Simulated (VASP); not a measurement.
Input of a VASP 6.6.1 run:

Contents of INCAR:

```
PREC = Accurate ; ENCUT = 520
EDIFF = 1E-6 ; ISMEAR = 0
SIGMA = 0.03 ; LREAL = Auto
LASPH = True ; NELM = 120
ALGO = Normal ; ISIF = 2
LWAVE = False ; LCHARG = False
GGA = CA ; NBANDS = 236
GGA_COMPAT = False ; NELMDL = -8
```

The input KPOINTS:

```
regular mesh
0
Gamma
  1 1 1
```

POSCAR

```
Hf18H2O37
1.0
   10.7763070000      0.0000000000      0.0000000000
    5.3881540000      9.3325560000      0.0000000000
    0.0000000000      0.0000000000     19.8994090000
Hf O H
18 37 2
Direct
    0.8888890000      0.2222220000      0.1624790000
    0.2222220000      0.2222220000      0.1624790000
    0.5555560000      0.2222220000      0.1624790000
    0.8888890000      0.5555560000      0.1624790000
    0.2222220000      0.5555560000      0.1624790000
    0.5555560000      0.5555560000      0.1624790000
    0.8888890000      0.8888890000      0.1624790000
    0.2222220000      0.8888890000      0.1624790000
    0.5555560000      0.8888890000      0.1624790000
   -0.0048394900      0.0026497200      0.3051661500
    0.3352242900      0.0030212200      0.3051366500
    0.6670944700     -0.0010291900      0.3038682800
   -0.0003621800      0.3340635900      0.3053438600
    0.3325904700      0.3280524800      0.3048830000
    0.6730632100      0.3274792800      0.3050809400
    0.0005875600      0.6666472000      0.3049720400
    0.3232600700      0.6898296800      0.3103082000
    0.6671042700      0.6669450600      0.3052521400
    0.1097005800      0.4441046400      0.3443163400
    0.4802997800      0.3734760500      0.3629132400
    0.7800944000      0.4441519900      0.3439651900
    0.0949044200      0.7905960100      0.3433895900
    0.4480124700      0.7896502900      0.3419544900
    0.7788018100      0.7752803600      0.3449968800
    0.1095639800      0.1148562100      0.3443368800
    0.4442273400      0.1076065300      0.3440132000
    0.7813813200      0.1074851300      0.3440958600
    0.0000000000      0.0000000000      0.1993260000
    0.3333330000      0.0000000000      0.1993260000
    0.6666670000      0.0000000000      0.1993260000
    0.0000000000      0.3333330000      0.1993260000
    0.3333330000      0.3333330000      0.1993260000
    0.6666670000      0.3333330000      0.1993260000
    0.0000000000      0.6666670000      0.1993260000
    0.3333330000      0.6666670000      0.1993260000
    0.6666670000      0.6666670000      0.1993260000
    0.8878463100      0.2232921600      0.2674971200
    0.2222455700      0.2235536800      0.2674142100
    0.5559550300      0.2214405500      0.2659166200
    0.8886727200      0.5567438900      0.2671314000
    0.2346480300      0.5519155000      0.2736616100
    0.5462682300      0.5511339700      0.2742749900
    0.8850038300      0.8890950700      0.2662690400
    0.2196096400      0.8927991300      0.2690975500
    0.5593958500      0.8894590300      0.2662073700
    0.7777780000      0.7777780000      0.1256320000
    0.1111110000      0.7777780000      0.1256320000
    0.4444440000      0.7777780000      0.1256320000
    0.7777780000      0.1111110000      0.1256320000
    0.1111110000      0.1111110000      0.1256320000
    0.4444440000      0.1111110000      0.1256320000
    0.7777780000      0.4444440000      0.1256320000
    0.1111110000      0.4444440000      0.1256320000
    0.4444440000      0.4444440000      0.1256320000
    0.3505071000      0.6210500100      0.4080706200
    0.2712072800      0.6656329000      0.4391704000
    0.4346164400      0.4581355600      0.3947132900
```

Potentials or basis: VASP PAW LDA potentials, release 64 (Hf_pv, O, H).

Command:

```sh
$ cat potpaw_LDA.64/Hf_pv/POTCAR potpaw_LDA.64/O/POTCAR potpaw_LDA.64/H/POTCAR > POTCAR
$ mpirun -np 1 vasp_gam > vasp.out
```

Question: Predict the band gap on the k mesh.

Answer: 4.16 eV.

Question: Predict the largest force.

Answer: 1.653 eV/Å.

Forces in eV/Å, atoms in the order of the input:
```
Hf  -0.045 -0.016  0.716
Hf   0.042  0.001  0.697
Hf   0.007 -0.060  0.689
Hf   0.010 -0.069  0.825
Hf   0.757  0.122  1.463
Hf  -0.771  0.104  1.458
Hf  -0.086  0.155  0.698
Hf  -0.022 -0.472  0.898
Hf   0.105  0.155  0.709
Hf  -0.065 -0.029 -0.523
Hf   0.073 -0.029 -0.515
Hf  -0.003 -0.019 -0.624
Hf  -0.005 -0.011 -0.547
Hf   0.050 -0.103 -0.474
Hf  -0.056 -0.094 -0.466
Hf  -0.057  0.053 -0.532
Hf   0.045  0.118 -0.054
Hf   0.059  0.069 -0.517
O   -0.020 -0.010 -0.616
O    0.002 -0.366 -0.829
O    0.034 -0.017 -0.615
O    0.032  0.032 -0.550
O   -0.045  0.029 -0.580
O   -0.003 -0.024 -0.628
O    0.001  0.051 -0.607
O   -0.061 -0.009 -0.640
O    0.060 -0.004 -0.639
O   -0.034 -0.014  0.302
O   -0.009 -0.031  0.343
O    0.027  0.132 -0.147
O   -0.010 -0.038  0.308
O   -0.177  0.150  0.189
O    0.205  0.156  0.211
O    0.597 -0.360  0.577
O    0.024  0.462 -0.326
O   -0.609 -0.395  0.645
O   -0.045  0.000 -0.043
O    0.038 -0.002 -0.050
O    0.001 -0.026 -0.109
O   -0.001  0.004 -0.072
O   -0.085 -0.012 -0.066
O    0.054 -0.004 -0.054
O   -0.017  0.019 -0.075
O   -0.009 -0.100 -0.001
O    0.020  0.019 -0.078
O   -0.003 -0.110  0.159
O   -0.088  0.001  0.057
O    0.093 -0.014  0.058
O    0.075  0.007  0.114
O   -0.001  0.034  0.083
O   -0.074  0.011  0.118
O   -0.002  0.031  0.095
O   -0.003  0.021  0.097
O    0.008  0.044  0.034
O    0.188 -0.145 -1.031
H   -0.207  0.155  0.213
H    0.008  0.449  0.253
```

Caveat: the k points lie up to 0.67 Å⁻¹ apart; spin-orbit coupling is left out, which moves the levels of the heavy elements.

Time and hardware: the LDA single point behind this (57 atoms in its input) took 34 min (wall time) on one MPI rank of AMD EPYC 7R13. The host was shared with other jobs, which can slow a run.
